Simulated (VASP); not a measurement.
Input of a VASP 6.6.1 run:

File INCAR:

```
PREC     = Accurate       # precision mode
ENCUT    = 520            # plane-wave cutoff, eV
EDIFF    = 1E-6           # SCF threshold, eV
ISMEAR   = -1             # smearing method
SIGMA    = 0.01           # smearing width, eV
LREAL    = Auto         
LASPH    = T              # aspherical terms in the spheres
NELM     = 120            # most SCF steps
ALGO     = Normal         # electronic algorithm
ISIF     = 2              # what is computed and relaxed
LWAVE    = F              # write WAVECAR
LCHARG   = F              # write CHGCAR
GGA      = PE             # functional
NBANDS   = 84             # bands
NELECT   = 128.0        
GGA_COMPAT= F
```

Contents of KPOINTS:

```
Automatic mesh
0
Gamma
  1 1 1
  0.25 0.25 0.25
```

Contents of POSCAR:

```
Al15N15F
1.0
    6.2595139102      0.0000000601      0.0000000000
   -3.1297570100      5.4208980298      0.0000000000
    0.0000000000      0.0000000000     10.0348065900
Al F N
15 1 15
Direct
    0.3315161066      0.1679587015      0.2360949453
    0.3298767458      0.1697222206      0.7504191663
    0.1647718670      0.3347237594      0.9918103379
    0.3330686773      0.6651037215      0.2558216308
    0.1548337478      0.7975130564      0.5038020120
    0.3308385170      0.6597906078      0.7481449966
    0.1654809655      0.8324135080      1.0006932008
    0.8344154273      0.1664296046      0.2558254327
    0.7021261597      0.3445789491      0.5038187067
    0.8396541894      0.1686528369      0.7481423031
    0.6671674690      0.3340911658      1.0007009712
    0.8308879067      0.6685426477      0.2504928020
    0.6603404537      0.8388508935      0.5003514860
    0.8306643389      0.6690316070      0.7501091381
    0.6643324528      0.8351737783      1.0005960350
    0.3394200582      0.1599108280      0.4285445483
    0.1668674448      0.3326796212      0.1867115018
    0.3341997863      0.1653552395      0.9436642353
    0.1681937736      0.3312556850      0.7106609093
    0.3426835082      0.6874433304      0.4361374480
    0.1643831934      0.8316158343      0.1908913976
    0.3325921517      0.6736132809      0.9416263800
    0.1671918140      0.8339698281      0.6891839040
    0.8117834260      0.1564374547      0.4361131300
    0.6678497302      0.3349521917      0.1908973240
    0.8258883043      0.1669677161      0.9416051596
    0.6657201030      0.3325187823      0.6891889741
    0.8301932381      0.6691258533      0.4403079922
    0.6675376621      0.8318697219      0.1883854328
    0.8311084620      0.6684705370      0.9400011075
    0.6667062255      0.8327295202      0.6925591542
```

Potentials or basis: VASP PAW PBE potentials, release 64 (Al, F, N).

The run is started by

```console
$ cat potpaw_PBE.64/Al/POTCAR potpaw_PBE.64/F/POTCAR potpaw_PBE.64/N/POTCAR > POTCAR
$ mpirun -np 1 vasp_std > vasp.out
```

Question: What does it give for the largest force?

Answer: 0.301 eV/Å.

Forces on the atoms (eV/Å):
```
Al   0.121 -0.071 -0.004
Al   0.166 -0.093  0.013
Al  -0.130  0.075  0.011
Al   0.115 -0.046 -0.011
Al  -0.031  0.082  0.059
Al   0.097 -0.065 -0.013
Al  -0.119  0.077 -0.001
Al   0.100 -0.084 -0.013
Al  -0.088 -0.013  0.061
Al   0.107 -0.052 -0.013
Al  -0.129  0.063 -0.002
Al   0.089 -0.053  0.033
Al  -0.069  0.038  0.008
Al   0.158 -0.094  0.003
Al  -0.125  0.076  0.013
F    0.042 -0.026 -0.014
N   -0.227  0.127  0.031
N    0.184 -0.105  0.043
N   -0.255  0.149 -0.056
N    0.132 -0.105 -0.022
N   -0.128  0.109 -0.033
N    0.212 -0.119 -0.033
N   -0.158  0.088  0.102
N    0.156 -0.055 -0.020
N   -0.163  0.068 -0.033
N    0.213 -0.130 -0.029
N   -0.159  0.084  0.103
N    0.064 -0.035 -0.052
N   -0.155  0.093  0.004
N    0.176 -0.102 -0.004
N   -0.195  0.116 -0.133
```

Caveat: the k points lie up to 0.58 Å⁻¹ apart; the cell carries a net charge on a neutralising background, which shifts energy and pressure.

Cost: the PBE single point behind this (31 atoms in its input) took 7.4 min (wall time) on one MPI rank of Intel Xeon 8259CL. The host was shared with other jobs, which can slow a run.
